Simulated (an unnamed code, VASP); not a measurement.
Cd2Te in VASP and in the unnamed code

The input INCAR:

```
SYSTEM = Cd2Te
ALGO = Normal
EDIFF = 1E-7
EDIFFG = -0.04
ENCUT = 500
GGA = PE
GGA_COMPAT = .False.
IBRION = 2
ISIF = 3
ISMEAR = 0
LASPH = .True.
LCHARG = .False.
LREAL = .False.
LWAVE = .False.
NELM = 120
NELMIN = 4
NSW = 90
PREC = Accurate
SIGMA = 0.1
```

Contents of KPOINTS:

```
k-points
0
Gamma
  6 6 6
  0 0 0
```

POSCAR

```
Cd2Te
1.0
    2.5976520891      1.4997551329      7.4240221000
   -2.5976520891      1.4997551329      7.4240221000
    0.0000000000     -2.9995102659      7.4240221000
Cd Te
4 2
Direct
    0.8563488584      0.5000000000      0.1436511416
    0.5000000000      0.1436511416      0.8563488584
    0.1436511416      0.8563488584      0.5000000000
    0.0000000000      0.0000000000      0.0000000000
    0.3923489669      0.3923489669      0.3923489669
    0.6076510331      0.6076510331      0.6076510331
```

Input for the unnamed code:

```yaml
crystal:
  lattice:
    - [2.5976520891, 1.4997551329, 7.4240221]
    - [-2.5976520891, 1.4997551329, 7.4240221]
    - [0.0, -2.9995102659, 7.4240221]
  atoms:
    - { symbol: Cd, position: [0.8563488584, 0.5, 0.1436511416] }
    - { symbol: Cd, position: [0.5, 0.1436511416, 0.8563488584] }
    - { symbol: Cd, position: [0.1436511416, 0.8563488584, 0.5] }
    - { symbol: Cd, position: [0.0, 0.0, 0.0] }
    - { symbol: Te, position: [0.3923489669, 0.3923489669, 0.3923489669] }
    - { symbol: Te, position: [0.6076510331, 0.6076510331, 0.6076510331] }
basis:
  ecutwfc: 420
kpoints:
  mp_grid: { grid: [6, 6, 6] }
hamiltonian:
  xc: pbe
scf:
  occupations: { method: gaussian, width: 0.1 }
  lower_state_search: "off"
output:
  forces: true
  stress: true
  eigenvalues: true
relax:
  adjacent_minimum: "off"
  f_tol: 0.04
  max_steps: 70
  cell: { stress_tol: 0.4 }
```

Change from the starting cell: species swapped into the MgIn2 type (R32, No. 155).

Alike in both runs: task relaxation of cell and atoms; functional PBE; k mesh 6 × 6 × 6; occupations gaussian, width 0.1 eV; no spin polarisation.

|  | VASP | unnamed code |
| --- | --- | --- |
| version | VASP 6.6.1 | unnamed code |
| potentials or method | VASP PAW PBE potentials, release 64 (Cd, Te) | scalar-relativistic, plane waves, PAW |
| plane-wave cutoff (eV) | 500 | 420 |
| valence electrons in the cell | 60 | 112 |

|  | VASP | unnamed code | unnamed code less VASP |
| --- | --- | --- | --- |
| gap on the k mesh at the Fermi level, each at its own relaxed structure (eV) | none | none | - |
| relaxed volume (Å³/atom) | 29.27 | 29.28 | +0.011 |
| relaxed length of the cell vector where the two differ most in proportion (Å) | 8.169 | 8.213 | +0.0438 |

A gap of «none» marks a metal or a gap that the smearing closes. VASP's potentials hold 60 valence electrons a cell and the unnamed code's 112, so a difference there can come from the potentials and not from the codes.

Neither program's run includes spin-orbit coupling.

Run times:

|  | VASP | unnamed code |
| --- | --- | --- |
| wall time | not given | 130 s |
| run on | 1 core | 1 thread |
| processor | virtual AMD Turin | Intel Xeon at 2.7 GHz |
| launch command | `mpirun -np 1 vasp_std > vasp.out` | `dft run input.yaml --threads 1 --pin off --max-ram 2560MiB --backend cpu --events-out ev --progress --plain --runs-dir out` |

Each time is that of a single run on a host shared with other jobs, which can slow it. The unnamed code's time covers its whole relaxation, of 5 steps. The unnamed code was a development build.
